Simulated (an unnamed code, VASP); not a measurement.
# CuCl2 in VASP and in the unnamed code

Contents of INCAR:

```
SYSTEM = CuCl2
ALGO = Normal
EDIFF = 1E-6
ENCUT = 520
GGA = PS
ISIF = 2
ISMEAR = -1
LASPH = .True.
LCHARG = .False.
LREAL = .False.
LWAVE = .False.
NBANDS = 20
NELM = 80
PREC = Accurate
SIGMA = 0.05
```

File KPOINTS:

```
k-points
0
Gamma
  8 8 8
  0 0 0
```

File POSCAR:

```
CuCl2
1.0
   -2.2243841967      2.2243841967      6.7671902429
    2.2243841967     -2.2243841967      6.7671902429
    2.2243841967      2.2243841967     -6.7671902429
Cu Cl
1 2
Direct
    0.0000000000      0.0000000000      0.0000000000
    0.0000000000      0.5000000000      0.5000000000
    0.5000000000      0.0000000000      0.5000000000
```

input.yaml

```yaml
crystal:
  lattice:
    - [-2.2243841967, 2.2243841967, 6.7671902429]
    - [2.2243841967, -2.2243841967, 6.7671902429]
    - [2.2243841967, 2.2243841967, -6.7671902429]
  atoms:
    - { symbol: Cu, position: [0.0, 0.0, 0.0] }
    - { symbol: Cl, position: [0.0, 0.5, 0.5] }
    - { symbol: Cl, position: [0.5, 0.0, 0.5] }
hamiltonian:
  xc: pbesol
  pseudopotentials: { kind: paw }
kpoints:
  mp_grid: { grid: [8, 8, 8] }
scf:
  occupations: { method: fermi_dirac, width: 0.05 }
output:
  forces: true
  stress: true
  eigenvalues: true
  write_density: true
  write_potential: true
  elf: true
  volumetric_format: npy
```

Alike in both runs: task single point; functional PBEsol; k mesh 8 × 8 × 8; occupations fermi-dirac, width 0.05 eV; no spin polarisation.

|  | VASP | unnamed code |
| --- | --- | --- |
| version | VASP 6.6.1 | unnamed code |
| potentials or method | VASP PAW PBE potentials, release 64 (Cu, Cl) | unnamed-code PAW |
| plane-wave cutoff (eV) | 520 | 420 |
| valence electrons in the cell | 25 | 33 |

```csv
,VASP,unnamed code,unnamed code less VASP
gap on the k mesh at the Fermi level (eV),none,none,-
pressure (GPa),0.1,0.0,-0.07
"traceless stress, the component that is largest in VASP (GPa)",-0.09,-0.03,+0.060
```

VASP's potentials were made for PBE, not for PBEsol. A gap of «none» marks a metal or a gap that the smearing closes. With one functional, cell and mesh, what is left measures potentials, basis and numerics. VASP's potentials hold 25 valence electrons a cell and the unnamed code's 33, so a difference there can come from the potentials and not from the codes.

How long it took:

|  | VASP | unnamed code |
| --- | --- | --- |
| wall time | not given | 6.5 s |
| run on | 1 core | 2 threads |
| processor | Intel Xeon 6975P-C (Granite Rapids) | Arm Neoverse V1 |
| launch command | `mpirun -np 1 vasp_std > vasp.out` | `dft run input.yaml --threads 2 --pin off --max-ram 5632MiB --backend cpu --events-out ev --progress --plain --runs-dir out` |

Each run was timed once on a shared host, so it is rough. A run may also have computed things that aren't shown. The unnamed code was a development build.
